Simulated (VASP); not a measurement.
# TeWSe in VASP: notebook

TeWSe is run at these levels: PBE+D3(BJ); tasks: single point.

Everything below comes from runs of VASP 6.6.1. Logs are shortened: lines on timing, memory, paths and dates and some standing lists are left out, and cuts for length are marked.

### 1 The cell of the first run

The cell holds a slab with vacuum, 3 atoms: a = 3.341 Å, b = 3.341 Å, c = 32.000 Å, α = 90.00°, β = 90.00°, γ = 120.00°.

### 2 Single point, PBE+D3(BJ)

Contents of INCAR:

```
SYSTEM = TeWSe
  PREC = Accurate
  ENCUT = 400
  EDIFF = 1E-6
  ISMEAR = 0
  SIGMA = 0.01
  LREAL = .False.
  LASPH = .True.
  NELM = 120
  ALGO = Normal
  ISIF = 2
  LWAVE = .False.
  LCHARG = .False.
  LDIPOL = .True.
  IDIPOL = 3
  DIPOL = 0.5 0.5 0.500
  GGA = PE
  IVDW = 12
  NBANDS = 20
  GGA_COMPAT = .False.
  NELMDL = -8
```

Contents of KPOINTS:

```
Automatic mesh
0
Gamma
  12 12 1
  0 0 0
```

Contents of POSCAR:

```
TeWSe
1.0
    3.3410000000      0.0000000000      0.0000000000
   -1.6705000000      2.8933908740      0.0000000000
    0.0000000000      0.0000000000     32.0000000000
W Se Te
1 1 1
Direct
    0.0000000000      0.0000000000      0.5031408310
    0.3333333333      0.6666666667      0.5525703582
    0.6666666667      0.3333333333      0.4440703582
```

Potentials or basis: VASP PAW PBE potentials, release 64 (W_sv, Se, Te).

Command:

```console
cat potpaw_PBE.64/W_sv/POTCAR potpaw_PBE.64/Se/POTCAR potpaw_PBE.64/Te/POTCAR > POTCAR
mpirun -np 1 vasp_std > vasp.out
```

OUTCAR:

```text
SYSTEM = TeWSe
   PREC = Accurate
   ENCUT = 400
   EDIFF = 1E-6
   ISMEAR = 0
   LREAL = .False.
   LASPH = .True.
   NELM = 120
   ISIF = 2
   GGA = PE
   IVDW = 12
   NELMDL = -8
 IVDW          = 12

 ion  position               nearest neighbor table
   1  0.000  0.000  0.503-   2 2.49   2 2.49   2 2.49   3 2.70   3 2.70   3 2.70
   2  0.333  0.667  0.553-   1 2.49   1 2.49   1 2.49
   3  0.667  0.333  0.444-   1 2.70   1 2.70   1 2.70

  LATTYP: Found a hexagonal cell.
 ALAT       =     3.3410000000
 C/A-ratio  =     9.5779706675

  Lattice vectors:

 A1 = (   3.3410000000,   0.0000000000,   0.0000000000)
 A2 = (  -1.6705000000,   2.8933908740,   0.0000000000)
 A3 = (   0.0000000000,   0.0000000000,  32.0000000000)

Analysis of symmetry for initial positions (statically):
=====================================================================
 Subroutine PRICEL returns:
 Original cell was already a primitive cell.

 Routine SETGRP: Setting up the symmetry group for a
 hexagonal supercell.

 Subroutine GETGRP returns: Found  6 space group operations
 (whereof  6 operations were pure point group operations)
 out of a pool of 24 trial point group operations.

The static configuration has the point symmetry C_3v.

Analysis of symmetry for dynamics (positions and initial velocities):
=====================================================================
 Subroutine PRICEL returns:
 Original cell was already a primitive cell.

 Routine SETGRP: Setting up the symmetry group for a
 hexagonal supercell.

 Subroutine GETGRP returns: Found  6 space group operations
 (whereof  6 operations were pure point group operations)
 out of a pool of 24 trial point group operations.

The dynamic configuration has the point symmetry C_3v.

 Subroutine INISYM returns: Found  6 space group operations
 (whereof  6 operations are pure point group operations),
 and found     1 'primitive' translations

----------------------------------------------------------------------------------------

                                     Primitive cell

  volume of cell :     309.3382

  direct lattice vectors                    reciprocal lattice vectors
     3.341000000  0.000000000  0.000000000     0.299311583  0.172807623  0.000000000
    -1.670500000  2.893390874  0.000000000     0.000000000  0.345615246  0.000000000
     0.000000000  0.000000000 32.000000000     0.000000000  0.000000000  0.031250000

  length of vectors
     3.341000000  3.341000000 32.000000000     0.345615246  0.345615246  0.031250000

  position of ions in fractional coordinates (direct lattice)
     0.000000000  0.000000000  0.503140831
     0.333333333  0.666666667  0.552570358
     0.666666667  0.333333333  0.444070358

  ion indices of the primitive-cell ions
   primitive index   ion index
                 1           1
                 2           2
                 3           3

----------------------------------------------------------------------------------------

 KPOINTS: Automatic mesh

Automatic generation of k-mesh.
 Grid dimensions read from file:
 generate k-points for:   12   12    1

 Generating k-lattice:

  Cartesian coordinates                     Fractional coordinates (reciprocal lattice)
     0.024942632  0.014400635  0.000000000     0.083333333  0.000000000  0.000000000
     0.000000000  0.028801271  0.000000000     0.000000000  0.083333333  0.000000000
     0.000000000  0.000000000  0.031250000     0.000000000  0.000000000  1.000000000

  Length of vectors
     0.028801271  0.028801271  0.031250000

  Shift w.r.t. Gamma in fractional coordinates (k-lattice)
     0.000000000  0.000000000  0.000000000

 Subroutine IBZKPT returns following result:
 ===========================================

 Found     19 irreducible k-points:

 Following reciprocal coordinates:
            Coordinates               Weight
  0.000000  0.000000  0.000000      1.000000
  0.083333  0.000000  0.000000      6.000000
  0.166667  0.000000  0.000000      6.000000
  0.250000  0.000000  0.000000      6.000000
  0.333333  0.000000  0.000000      6.000000
  0.416667  0.000000  0.000000      6.000000
[... 11 lines left out ...]
  0.333333  0.250000  0.000000     12.000000
  0.333333  0.333333  0.000000      2.000000
   k-points           NKPTS =     19   k-points in BZ     NKDIM =     19   number of bands    NBANDS=     20
   number of dos      NEDOS =    301   number of ions     NIONS =      3
   total plane-waves  NPLWV = 120960
   dimension x,y,z NGX =    24 NGY =   24 NGZ =  210
   dimension x,y,z NGXF=    48 NGYF=   48 NGZF=  420
   ions per type =               1   1   1
   NGX,Y,Z   is equivalent  to a cutoff of  11.94, 11.94, 10.91 a.u.
   NGXF,Y,Z  is equivalent  to a cutoff of  23.88, 23.88, 21.82 a.u.
 SYSTEM =  TeWSe
   PREC   = accura    normal or accurate (medium, high low for compatibility)
   ISTART =      0    job   : 0-new  1-cont  2-samecut
   ICHARG =      2    charge: 1-file 2-atom 10-const
   ISPIN  =      1    spin polarized calculation?
   LNONCOLLINEAR =      F non collinear calculations
   LSORBIT =      F    spin-orbit coupling
   LASPH  =      T    aspherical Exc in radial PAW
   ENCUT  =  400.0 eV  29.40 Ry    5.42 a.u.   5.45  5.45 52.18*2*pi/ulx,y,z
   NELM   =    120;   NELMIN=  2; NELMDL= -8     # of ELM steps
   EDIFF  = 0.1E-05   stopping-criterion for ELM
   LREAL  =      F    real-space projection
   EDIFFG = 0.1E-04   stopping-criterion for IOM
   NSW    =      0    number of steps for IOM
   IBRION =     -1    ionic relax: 0-MD 1-quasi-New 2-CG
   NFREE  =      0    steps in history (QN), initial steepest desc. (CG)
   ISIF   =      2    stress and relaxation
   ISYM   =      2    0-nonsym 1-usesym 2-fastsym
   POTIM  = 0.5000    time-step for ionic-motion
   TEBEG  =    0.0;   TEEND  =   0.0 temperature during run
   PSTRESS=    0.0 pullay stress
   NELECT =      26.0000    total number of electrons
   NUPDOWN=      -1.0000    fix difference up-down
   EMIN   =  10.00;   EMAX   =-10.00  energy-range for DOS
   EFERMI =   0.00;   METHOD = LEGACY
   ISMEAR =     0;   SIGMA  =   0.01  broadening in eV -4-tet -1-fermi 0-gaus
   EFERMI_NEDOS =   21; number of points for ismear=-14 and -15
   IALGO  =     38    algorithm
   IMIX   =      4    mixing-type and parameters
     AMIX     =   0.40;   BMIX     =  1.00
     AMIX_MAG =   1.60;   BMIX_MAG =  1.00
  volume/ion in A,a.u.               =     103.11       695.84
  Fermi-wavevector in a.u.,A,eV,Ry     =   0.717114  1.355149  6.996826  0.514252
  Thomas-Fermi vector in A             =   1.805710
   LORBIT       =      0    0 simple, 1 ext, 2 COOP (PROOUT), +10 PAW based schemes
   GGA     = PE    functional components
   LHFCALC =     F    Hartree Fock is set to
   AEXX    =    0.0000 exact exchange contribution
   IVDW    =    12    specifies the selected vdW correction
   LEPSILON=     F    determine dielectric tensor
   LRPA    =     F    only Hartree local field effects (RPA)
 non-spin polarized calculation
 Gauss-broadening in eV      SIGMA  =   0.01
  energy-cutoff  :      400.00
  volume of cell :      309.34
 maximum number of plane-waves:      5721
 NGX is ok and might be reduce to    24
   NGX = 11   NGY = 11   NGZ =105

 number of electron      25.9999998 magnetization

 dipolmoment           0.000000      0.000000      0.028271 electrons x Angstroem

 Free energy of the ion-electron system (eV)
  ---------------------------------------------------
  ext. energy  EPLUGINS =         0.00000000
  ---------------------------------------------------
  free energy    TOTEN  =       -19.71796590 eV

  energy without entropy =      -19.71796589  energy(sigma->0) =      -19.71796590

 E-fermi :  -1.4113     XC(G=0):  -2.6530

 val. band max:       -1.4442866843   @ k =   0.3333   0.3333   0.0000
 cond. band min:      -1.3767480902   @ k =   0.2500   0.2500   0.0000
 fundamental gap:      0.0675385941
 Fermi energy:        -1.4112984572

 k-point     1 :       0.0000    0.0000    0.0000
  band No.  band energies     occupation
      1     -76.1300      2.00000
      2     -40.3581      2.00000
      3     -40.3296      2.00000
      4     -40.3296      2.00000
      5     -16.7095      2.00000
      6     -15.2051      2.00000
[... 12 lines left out ...]
     19       2.5618      0.00000
     20       2.5618      0.00000

 k-point     2 :       0.0833    0.0000    0.0000
  band No.  band energies     occupation
      1     -76.1294      2.00000
      2     -40.3555      2.00000
      3     -40.3431      2.00000
      4     -40.3328      2.00000
      5     -16.6079      2.00000
      6     -15.1300      2.00000
[... 12 lines left out ...]
     19       2.5785      0.00000
     20       2.6317      0.00000

 k-point     3 :       0.1667    0.0000    0.0000
  band No.  band energies     occupation
      1     -76.1279      2.00000
      2     -40.3806      2.00000
      3     -40.3478      2.00000
      4     -40.3415      2.00000
      5     -16.3231      2.00000
      6     -14.9026      2.00000
[... 12 lines left out ...]
     19       2.9738      0.00000
     20       3.0202      0.00000

 k-point     4 :       0.2500    0.0000    0.0000
  band No.  band energies     occupation
      1     -76.1258      2.00000
      2     -40.4308      2.00000
      3     -40.3534      2.00000
      4     -40.3377      2.00000
      5     -15.9198      2.00000
      6     -14.5162      2.00000
[... 314 lines left out ...]
 k-point    18 :       0.3333    0.2500    0.0000
  band No.  band energies     occupation
      1     -76.1208      2.00000
      2     -40.4940      2.00000
      3     -40.4364      2.00000
      4     -40.3137      2.00000
      5     -14.9270      2.00000
      6     -12.8513      2.00000
[... 12 lines left out ...]
     19       4.7287      0.00000
     20       5.2871      0.00000

 k-point    19 :       0.3333    0.3333    0.0000
  band No.  band energies     occupation
      1     -76.1205      2.00000
      2     -40.4725      2.00000
      3     -40.4662      2.00000
      4     -40.3124      2.00000
      5     -14.8661      2.00000
      6     -12.7173      2.00000
[... 12 lines left out ...]
     19       5.3123      0.00000
     20       5.6030      0.00000

------------------------ aborting loop because EDIFF is reached ----------------------------------------

 vacuum level on the upper side and lower side of the slab       (xc-potential included)         0.252        -0.267

 Edisp (eV)   -1.13455

 E8    (eV) :    -0.5545

  FORCE on cell =-STRESS in cart. coord.  units (eV):
  Direction    XX          YY          ZZ          XY          YZ          ZX
  --------------------------------------------------------------------------------------
  -------------------------------------------------------------------------------------
  Total       2.01896     2.01896     4.10112    -0.00000    -0.00000     0.00000
  in kB      10.45693    10.45693    21.24124    -0.00000    -0.00000     0.00000
  external pressure =       14.05 kB  Pullay stress =        0.00 kB

 VOLUME and BASIS-vectors are now :
 -----------------------------------------------------------------------------
  energy-cutoff  :      400.00
  volume of cell :      309.34
      direct lattice vectors                 reciprocal lattice vectors
     3.341000000  0.000000000  0.000000000     0.299311583  0.172807623  0.000000000
    -1.670500000  2.893390874  0.000000000     0.000000000  0.345615246  0.000000000
     0.000000000  0.000000000 32.000000000     0.000000000  0.000000000  0.031250000

 POSITION                                       TOTAL-FORCE (eV/Angst)
 -----------------------------------------------------------------------------------
      0.00000      0.00000     16.10051         0.000000     -0.000000     -0.034982
     -0.00000      1.92893     17.68225        -0.000000     -0.000000      1.206886
      1.67050      0.96446     14.21025         0.000000      0.000000     -1.171904
 -----------------------------------------------------------------------------------
    total drift:                                0.000000     -0.000000     -0.000155

  FREE ENERGIE OF THE ION-ELECTRON SYSTEM (eV)
  ---------------------------------------------------
  free  energy   TOTEN  =       -20.8525188064 eV

  energy  without entropy=      -20.8525188034  energy(sigma->0) =      -20.85251880

 vacuum level on the upper side and lower side of the slab         2.880         2.350
```

It took 3 min on 1 thread of Intel Xeon 8481C, shared host; peak memory 0.39 GiB.

Results:

```yaml
Free_energy: -20.8525 eV
Largest_force: 1.207 eV/Å
Band_gap_on_the_k_mesh: 0.07 eV (least direct gap 0.35 eV)
Dispersion_energy_per_atom: -0.378 eV
```

Forces in eV/Å, atoms in the order of the input:
```
W    0.000  0.000 -0.035
Se   0.000  0.000  1.207
Te   0.000  0.000 -1.172
```

Caveat: spin-orbit coupling is left out, which moves the levels of the heavy elements.

[end of part 1 of 2]
